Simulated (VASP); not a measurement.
# Si (I4_1/amd) in VASP: further runs

Si is run at these levels: PBEsol; tasks: single point, relaxation of the atoms.

Program: VASP 6.6.1. These are calculated values, not measurements. Logs are shortened: lines on timing, memory, paths and dates and some standing lists are left out, and cuts for length are marked.

## (1) The cell of the first run

Symmetry: I4_1/amd, No. 141, tetragonal system. Conventional cell: a = 3.919 Å, b = 3.919 Å, c = 5.348 Å, α = 90.00°, β = 90.00°, γ = 90.00°. Si (site symmetry -4m2) has 4 Si at 2.37 Å within 3.1 Å.

## (2) Single point, PBEsol (strained cell)

INCAR reads:

```
SYSTEM = Si
PREC     = Accurate       ! precision mode
ENCUT    = 500            ! plane-wave cutoff, eV
EDIFF    = 1E-6           ! SCF threshold, eV
ISMEAR   = 0              ! smearing method
SIGMA    = 0.02           ! smearing width, eV
LREAL    = .False.        ! projectors in reciprocal space
LASPH    = .True.         ! aspherical terms in the spheres
NELM     = 120            ! most SCF steps
ALGO     = Normal         ! electronic algorithm
ISIF     = 2              ! what is computed and relaxed
LWAVE    = .False.        ! write WAVECAR
LCHARG   = .False.        ! write CHGCAR
GGA      = PS             ! functional
NBANDS   = 11             ! bands
GGA_COMPAT= .False.
```

KPOINTS reads:

```
regular mesh
0
Gamma
  10 10 10
  0 0 0
```

POSCAR reads:

```
Si
1.0
    0.0000000000      2.7711670390      2.6738352313
    2.7711670390      0.0000000000      2.6738352313
    2.7711670390      2.7711670390      0.0000000000
Si
2
Direct
    0.0000000000      0.0000000000      0.0000000000
    0.2500000000      0.2500000000      0.2500000000
```

Potentials or basis: VASP PAW PBE potentials, release 64 (Si).

Launch:

```sh
cat potpaw_PBE.64/Si/POTCAR > POTCAR
mpirun -np 1 vasp_std > vasp.out
```

OUTCAR:

```text
SYSTEM = Si
   PREC = Accurate
   ENCUT = 500
   EDIFF = 1E-6
   ISMEAR = 0
   LREAL = .False.
   LASPH = .True.
   NELM = 120
   ISIF = 2
   GGA = PS

 ion  position               nearest neighbor table
   1  0.000  0.000  0.000-   2 2.37   2 2.37   2 2.37   2 2.37
   2  0.250  0.250  0.250-   1 2.37   1 2.37   1 2.37   1 2.37

  LATTYP: Found a body centered tetragonal cell.
 ALAT       =     3.9190220102
 C/A-ratio  =     1.3645420844

  Lattice vectors:

 A1 = (   0.0000000000,  -2.7711670390,  -2.6738352313)
 A2 = (   0.0000000000,   2.7711670390,  -2.6738352313)
 A3 = (   2.7711670390,   0.0000000000,   2.6738352313)

Analysis of symmetry for initial positions (statically):
=====================================================================
 Subroutine PRICEL returns:
 Original cell was already a primitive cell.

 Routine SETGRP: Setting up the symmetry group for a
 body centered tetragonal supercell.

 Subroutine GETGRP returns: Found 16 space group operations
 (whereof  8 operations were pure point group operations)
 out of a pool of 16 trial point group operations.

The static configuration has the point symmetry D_2d.
 The point group associated with its full space group is D_4h.

Analysis of symmetry for dynamics (positions and initial velocities):
=====================================================================
 Subroutine PRICEL returns:
 Original cell was already a primitive cell.

 Routine SETGRP: Setting up the symmetry group for a
 body centered tetragonal supercell.

 Subroutine GETGRP returns: Found 16 space group operations
 (whereof  8 operations were pure point group operations)
 out of a pool of 16 trial point group operations.

The dynamic configuration has the point symmetry D_2d.
 The point group associated with its full space group is D_4h.

 Subroutine INISYM returns: Found 16 space group operations
 (whereof  8 operations are pure point group operations),
 and found     1 'primitive' translations

----------------------------------------------------------------------------------------

                                     Primitive cell

  volume of cell :      41.0667

  direct lattice vectors                    reciprocal lattice vectors
     0.000000000  2.771167039  2.673835231    -0.180429398  0.180429398  0.186997312
     2.771167039  0.000000000  2.673835231     0.180429398 -0.180429398  0.186997312
     2.771167039  2.771167039  0.000000000     0.180429398  0.180429398 -0.186997312

  length of vectors
     3.850813109  3.850813109  3.919022010     0.316350328  0.316350328  0.316350328

  position of ions in fractional coordinates (direct lattice)
     0.000000000  0.000000000  0.000000000
     0.250000000  0.250000000  0.250000000

  ion indices of the primitive-cell ions
   primitive index   ion index
                 1           1
                 2           2

----------------------------------------------------------------------------------------

 KPOINTS: regular mesh

Automatic generation of k-mesh.
 Grid dimensions read from file:
 generate k-points for:   10   10   10

 Generating k-lattice:

  Cartesian coordinates                     Fractional coordinates (reciprocal lattice)
    -0.018042940  0.018042940  0.018699731     0.100000000  0.000000000  0.000000000
     0.018042940 -0.018042940  0.018699731     0.000000000  0.100000000  0.000000000
     0.018042940  0.018042940 -0.018699731     0.000000000  0.000000000  0.100000000

  Length of vectors
     0.031635033  0.031635033  0.031635033

  Shift w.r.t. Gamma in fractional coordinates (k-lattice)
     0.000000000  0.000000000  0.000000000

 Subroutine IBZKPT returns following result:
 ===========================================

 Found    102 irreducible k-points:

 Following reciprocal coordinates:
            Coordinates               Weight
  0.000000  0.000000  0.000000      1.000000
  0.100000  0.000000  0.000000      8.000000
  0.200000  0.000000  0.000000      8.000000
  0.300000 -0.000000  0.000000      8.000000
  0.400000  0.000000  0.000000      8.000000
[... 41 lines left out ...]

 Free energy of the ion-electron system (eV)
  ---------------------------------------------------
  ext. energy  EPLUGINS =         0.00000000
  ---------------------------------------------------
  free energy    TOTEN  =       -11.47696373 eV

  energy without entropy =      -11.47696373  energy(sigma->0) =      -11.47696373

 E-fermi :   5.7669     XC(G=0):  -9.4582

 val. band max:        5.6980963818   @ k =   0.0000   0.0000   0.0000
 cond. band min:       5.8375374835   @ k =   0.4000   0.4000   0.0000
 fundamental gap:      0.1394411017
 Fermi energy:         5.7669027142

 k-point     1 :       0.0000    0.0000    0.0000
  band No.  band energies     occupation
      1      -6.2790      2.00000
      2       5.4602      2.00000
      3       5.4602      2.00000
      4       5.6981      2.00000
      5       7.9648      0.00000
      6       8.0947      0.00000
      7       8.0947      0.00000
      8       8.5615      0.00000
      9      12.8967      0.00000
     10      13.1482      0.00000
     11      13.5136      0.00000

 k-point     2 :       0.1000    0.0000    0.0000
  band No.  band energies     occupation
      1      -6.1503      2.00000
      2       4.3781      2.00000
      3       5.2543      2.00000
      4       5.4395      2.00000
      5       7.9703      0.00000
      6       8.3190      0.00000
      7       8.3758      0.00000
      8       9.5522      0.00000
      9      12.5786      0.00000
     10      13.0959      0.00000
     11      13.6925      0.00000

 k-point     3 :       0.2000    0.0000    0.0000
  band No.  band energies     occupation
      1      -5.7705      2.00000
      2       2.5383      2.00000
      3       4.8556      2.00000
      4       5.0816      2.00000
      5       7.5869      0.00000
      6       8.8288      0.00000
      7       8.8520      0.00000
      8      11.3096      0.00000
      9      12.3762      0.00000
     10      12.6664      0.00000
     11      14.4079      0.00000
[... 267 lines left out ...]
 k-point    23 :       0.3000    0.3000    0.0000
  band No.  band energies     occupation
      1      -4.6964      2.00000
      2       1.2891      2.00000
      3       3.1956      2.00000
      4       3.1956      2.00000
      5       6.1250      0.00000
      6       7.8564      0.00000
      7      12.0718      0.00000
      8      12.0718      0.00000
      9      14.5274      0.00000
     10      14.6871      0.00000
     11      17.8910      0.00000

 k-point    24 :       0.4000    0.3000    0.0000
  band No.  band energies     occupation
      1      -4.0788      2.00000
      2       0.2634      2.00000
      3       2.6382      2.00000
      4       2.9814      2.00000
      5       6.3121      0.00000
      6       7.5844      0.00000
      7      12.3663      0.00000
      8      12.4220      0.00000
      9      15.8094      0.00000
     10      16.1161      0.00000
     11      17.5629      0.00000

 [... further k-points ...]

------------------------ aborting loop because EDIFF is reached ----------------------------------------

  FORCE on cell =-STRESS in cart. coord.  units (eV):
  Direction    XX          YY          ZZ          XY          YZ          ZX
  --------------------------------------------------------------------------------------
  -------------------------------------------------------------------------------------
  Total       -0.7946531     -0.7946531      0.0154939      0.0000000     -0.0000000      0.0000000
  in kB      -31.0026008    -31.0026008      0.6044788      0.0000000     -0.0000000      0.0000000
  external PRESSURE =     -20.4669076 kB  Pullay stress =       0.0000000 kB

 VOLUME and BASIS-vectors are now :
 -----------------------------------------------------------------------------
  energy-cutoff  :      500.00
  volume of cell :       41.07
      direct lattice vectors                 reciprocal lattice vectors
     0.000000000  2.771167039  2.673835231    -0.180429398  0.180429398  0.186997312
     2.771167039  0.000000000  2.673835231     0.180429398 -0.180429398  0.186997312
     2.771167039  2.771167039  0.000000000     0.180429398  0.180429398 -0.186997312

 POSITION                                       TOTAL-FORCE (eV/Angst)
 -----------------------------------------------------------------------------------
      0.00000      0.00000      0.00000        -0.000000     -0.000000     -0.000000
      1.38558      1.38558      1.33692         0.000000      0.000000      0.000000
 -----------------------------------------------------------------------------------
    total drift:                                0.000000      0.000000     -0.000000

  FREE ENERGIE OF THE ION-ELECTRON SYSTEM (eV)
  ---------------------------------------------------
  free  energy   TOTEN  =       -11.4769637301 eV

  energy  without entropy=      -11.4769637300  energy(sigma->0) =      -11.47696373
```

Run time: 67 s. Hardware: 1 thread of AMD EPYC 7R13, shared host; peak memory 0.17 GiB.

What came out:

```yaml
Free_energy: -11.4770 eV
Pressure: -2.0 GPa
Band_gap_on_the_k_mesh: 0.14 eV (least direct gap 2.27 eV)
```

Levels at points of the mesh, in eV from the valence-band top:
| k point | band 1 | band 2 | band 3 | band 4 | band 5 | band 6 | band 7 | band 8 | band 9 |
| --- | --- | --- | --- | --- | --- | --- | --- | --- | --- |
| (0.00, 0.00, 0.00) | -11.98 | -0.24 | -0.24 | 0.00 | 2.27 | 2.40 | 2.40 | 2.86 | 7.20 |
| (0.50, 0.00, 0.00) | -9.69 | -7.06 | -1.50 | -1.18 | 1.18 | 2.99 | 3.31 | 7.34 | 10.06 |
| (0.50, 0.50, 0.00) | -7.77 | -7.77 | -3.14 | -3.14 | 0.30 | 0.30 | 9.65 | 9.65 | 10.77 |
| (0.50, 0.00, 0.50) | -7.97 | -7.97 | -2.87 | -2.87 | 0.57 | 0.57 | 9.53 | 9.53 | 10.82 |

Caveat: the cell differs from its parent crystal (strained cell); the PAW data sets were made with another functional, which shifts forces and pressure a little.

## (3) Single point, PBEsol (strained cell)

INCAR reads:

```
SYSTEM = Si
ALGO = Normal
EDIFF = 1E-6
ENCUT = 500
GGA = PS
GGA_COMPAT = .FALSE.
ISIF = 2
ISMEAR = 0
LASPH = .TRUE.
LCHARG = .FALSE.
LREAL = .FALSE.
LWAVE = .FALSE.
NBANDS = 11
NELM = 120
PREC = Accurate
SIGMA = 0.02
```

KPOINTS reads:

```
k-points
0
G
  10 10 10
  0 0 0
```

POSCAR reads:

```
Si
1.0
    0.0000000000      2.7711670390      2.6730548290
    2.7711670390      0.0000000000      2.6730548290
    2.7711670390      2.7711670390      0.0000000000
Si
2
Direct
    0.0000000000      0.0000000000      0.0000000000
    0.2500000000      0.2500000000      0.2500000000
```

Potentials or basis: VASP PAW PBE potentials, release 64 (Si).

Launch:

```sh
cat potpaw_PBE.64/Si/POTCAR > POTCAR
mpirun -np 1 vasp_std > vasp.out
```

Run time: 60 s. Hardware: 1 thread of AMD EPYC 7R13, shared host; peak memory 0.17 GiB.

Results (log left out):

```yaml
Free_energy: -11.4770 eV
Pressure: -2.0 GPa
Band_gap_on_the_k_mesh: 0.14 eV (least direct gap 2.26 eV)
```

Stress tensor (GPa, compression positive):
```
-3.08  0.00  0.00
 0.00 -3.08  0.00
 0.00  0.00  0.10
```

Levels at points of the mesh, in eV from the valence-band top:
| k point | band 1 | band 2 | band 3 | band 4 | band 5 | band 6 | band 7 | band 8 | band 9 |
| --- | --- | --- | --- | --- | --- | --- | --- | --- | --- |
| (0.00, 0.00, 0.00) | -11.98 | -0.24 | -0.24 | 0.00 | 2.26 | 2.40 | 2.40 | 2.87 | 7.19 |
| (0.50, 0.00, 0.00) | -9.69 | -7.06 | -1.50 | -1.18 | 1.17 | 2.99 | 3.31 | 7.33 | 10.06 |
| (0.50, 0.50, 0.00) | -7.77 | -7.77 | -3.15 | -3.15 | 0.29 | 0.29 | 9.65 | 9.65 | 10.77 |
| (0.50, 0.00, 0.50) | -7.98 | -7.98 | -2.88 | -2.88 | 0.57 | 0.57 | 9.53 | 9.53 | 10.82 |

Caveat: the cell differs from its parent crystal (strained cell); the PAW data sets were made with another functional, which shifts forces and pressure a little.

## (4) Single point, PBEsol

INCAR reads:

```
ALGO = Normal ; EDIFF = 1E-6
ENCUT = 500 ; GGA = PS
GGA_COMPAT = F ; ISIF = 2
ISMEAR = 0 ; LASPH = T
LCHARG = T ; LELF = T
LREAL = F ; LVHAR = T
LWAVE = F ; NBANDS = 11
NELM = 120 ; PREC = Accurate
SIGMA = 0.01
```

KPOINTS reads:

```
k-points
0
Gamma
  10 10 10
```

POSCAR is that of step 3.

Launch:

```sh
cat potpaw_PBE.64/Si/POTCAR > POTCAR
mpirun -np 1 vasp_std > vasp.out
```

Wall time 61 s (1 thread of AMD EPYC 7R13, shared host); peak memory 0.17 GiB.

The run converged. Its results:

```yaml
Free_energy: -11.4770 eV
Pressure: -2.0 GPa
Band_gap_on_the_k_mesh: 0.14 eV (least direct gap 2.26 eV)
```

Stress tensor (GPa, compression positive):
```
-3.08  0.00  0.00
 0.00 -3.08  0.00
 0.00  0.00  0.10
```

Levels at points of the mesh, in eV from the valence-band top:
| k point | band 1 | band 2 | band 3 | band 4 | band 5 | band 6 | band 7 | band 8 | band 9 |
| --- | --- | --- | --- | --- | --- | --- | --- | --- | --- |
| (0.00, 0.00, 0.00) | -11.98 | -0.24 | -0.24 | 0.00 | 2.26 | 2.40 | 2.40 | 2.87 | 7.19 |
| (0.50, 0.00, 0.00) | -9.69 | -7.06 | -1.50 | -1.18 | 1.17 | 2.99 | 3.31 | 7.33 | 10.06 |
| (0.50, 0.50, 0.00) | -7.77 | -7.77 | -3.15 | -3.15 | 0.29 | 0.29 | 9.65 | 9.65 | 10.77 |
| (0.50, 0.00, 0.50) | -7.98 | -7.98 | -2.88 | -2.88 | 0.57 | 0.57 | 9.53 | 9.53 | 10.82 |

Caveat: the PAW data sets were made with another functional, which shifts forces and pressure a little. A k mesh can miss the band edges.

## (5) Relaxation of the atoms, PBEsol (strained cell)

INCAR reads:

```
SYSTEM = Si
PREC = Accurate
ENCUT = 450
EDIFF = 1E-7
ISMEAR = 0
SIGMA = 0.02
LREAL = .False.
LASPH = .True.
NELM = 120
ALGO = Normal
ISIF = 2
LWAVE = .False.
LCHARG = .False.
GGA = PS
IBRION = 2
NSW = 60
EDIFFG = -0.002
GGA_COMPAT = .False.
NELMIN = 4
```

KPOINTS reads:

```
Automatic mesh
0
Gamma
  10 10 10
  0 0 0
```

POSCAR is that of step 4.

Launch:

```sh
cat potpaw_PBE.64/Si/POTCAR > POTCAR
mpirun -np 1 vasp_std > vasp.out
```

Run time: 46 s. Hardware: 1 thread of AMD EPYC 7R13, shared host; peak memory 0.16 GiB.

Results (log left out):

* Free energy: -11.4772 eV
* Pressure after relaxing: -2.0 GPa
* Band gap on the k mesh: 0.14 eV (least direct gap 2.26 eV)

Stress tensor (GPa, compression positive):
```
-3.09  0.00  0.00
 0.00 -3.09  0.00
 0.00  0.00  0.10
```

Final structure:
```
Si
1.0
     0.00000    2.77117    2.67305
     2.77117    0.00000    2.67305
     2.77117    2.77117    0.00000
Si
2
Cartesian
  0.0000 0.0000 0.0000
  1.3856 1.3856 1.3365
```

Levels at points of the mesh, in eV from the valence-band top:
```tsv
k point	band 1	band 2	band 3	band 4	band 5	band 6	band 7	band 8
(0.00, 0.00, 0.00)	-11.98	-0.24	-0.24	0.00	2.26	2.40	2.40	2.87
(0.50, 0.00, 0.00)	-9.69	-7.06	-1.50	-1.18	1.17	2.99	3.31	7.33
(0.50, 0.50, 0.00)	-7.77	-7.77	-3.15	-3.15	0.29	0.29	9.65	9.65
(0.50, 0.00, 0.50)	-7.98	-7.98	-2.88	-2.88	0.57	0.57	9.53	9.53
```

Caveat: the cell differs from its parent crystal (strained cell); the PAW data sets were made with another functional, which shifts forces and pressure a little. A k mesh can miss the band edges.

## (6) Relaxation of the atoms, PBEsol (strained cell)

INCAR reads:

```
ALGO = Normal ; EDIFF = 1E-7
EDIFFG = -0.002 ; ENCUT = 450
GGA = PS ; GGA_COMPAT = F
IBRION = 2 ; ISIF = 2
ISMEAR = 0 ; LASPH = T
LCHARG = F ; LREAL = F
LWAVE = F ; NELM = 120
NELMIN = 4 ; NSW = 60
PREC = Accurate ; SIGMA = 0.02
```

KPOINTS reads:

```
k-points
0
Gamma
  10 10 10
```

POSCAR reads:

```
Si
1.0
    0.0000000000      2.7711670390      2.6738352313
    2.7711670390      0.0000000000      2.6738352313
    2.7711670390      2.7711670390      0.0000000000
Si
2
Direct
    0.0000000000      0.0000000000      0.0000000000
    0.2500000000      0.2500000000      0.2500000000
```

Potentials or basis: VASP PAW PBE potentials, release 64 (Si).

Launch:

```sh
cat potpaw_PBE.64/Si/POTCAR > POTCAR
mpirun -np 1 vasp_std > vasp.out
```

Wall time 46 s (1 thread of AMD EPYC 7R13, shared host); peak memory 0.16 GiB.

It converged, with:

* Free energy: -11.4772 eV
* Pressure after relaxing: -2.0 GPa
* Band gap on the k mesh: 0.14 eV (least direct gap 2.27 eV)

Stress tensor (GPa, compression positive):
```
-3.10  0.00  0.00
 0.00 -3.10  0.00
 0.00  0.00  0.06
```

Final structure:
```cif
data_structure
_symmetry_space_group_name_H-M 'P 1'
_symmetry_Int_Tables_number 1
_cell_length_a 3.8508
_cell_length_b 3.8508
_cell_length_c 3.9190
_cell_angle_alpha 59.412
_cell_angle_beta 59.412
_cell_angle_gamma 61.175
_cell_volume 41.07
loop_
_atom_site_label
_atom_site_type_symbol
_atom_site_fract_x
_atom_site_fract_y
_atom_site_fract_z
_atom_site_occupancy
Si1 Si 0.00000 0.00000 0.00000 1
Si2 Si 0.25000 0.25000 0.25000 1
```

Levels at points of the mesh, in eV from the valence-band top:
| k point | band 1 | band 2 | band 3 | band 4 | band 5 | band 6 | band 7 | band 8 |
| --- | --- | --- | --- | --- | --- | --- | --- | --- |
| (0.00, 0.00, 0.00) | -11.98 | -0.24 | -0.24 | 0.00 | 2.27 | 2.40 | 2.40 | 2.86 |
| (0.50, 0.00, 0.00) | -9.69 | -7.06 | -1.50 | -1.18 | 1.18 | 2.99 | 3.31 | 7.34 |
| (0.50, 0.50, 0.00) | -7.77 | -7.77 | -3.14 | -3.14 | 0.30 | 0.30 | 9.65 | 9.65 |
| (0.50, 0.00, 0.50) | -7.97 | -7.97 | -2.87 | -2.87 | 0.57 | 0.57 | 9.53 | 9.53 |

Caveat: the cell differs from its parent crystal (strained cell); the PAW data sets were made with another functional, which shifts forces and pressure a little. A k mesh can miss the band edges.

## (7) Overview

```csv
task,cell,cutoff (eV),smearing,gap on the mesh (eV),pressure (GPa)
single point,"a = 3.851, b = 3.851, c = 3.919 Å, angles 59.4, 59.4, 61.2°, 2 atoms",500,gaussian 0.02 eV,0.14,-2.0
single point,"a = 3.850, b = 3.850, c = 3.919 Å, angles 59.4, 59.4, 61.2°, 2 atoms",500,gaussian 0.02 eV,0.14,-2.0
single point,"a = 3.850, b = 3.850, c = 3.919 Å, angles 59.4, 59.4, 61.2°, 2 atoms",500,gaussian 0.01 eV,0.14,-2.0
relaxation of the atoms,"atoms relaxed from a = 3.850, b = 3.850, c = 3.919 Å, angles 59.4, 59.4, 61.2°, 2 atoms",450,gaussian 0.02 eV,0.14,-2.0
relaxation of the atoms,"atoms relaxed from a = 3.851, b = 3.851, c = 3.919 Å, angles 59.4, 59.4, 61.2°, 2 atoms",450,gaussian 0.02 eV,0.14,-2.0
```

Alike in all rows: level PBEsol; potentials or basis VASP PAW PBE potentials, release 64 (Si); no spin polarisation; k mesh 10 × 10 × 10.

Caveats: the PAW data sets were made with another functional, which shifts forces and pressure a little.

Total energies depend on the potentials used, so only differences within one code and one set of settings carry meaning.
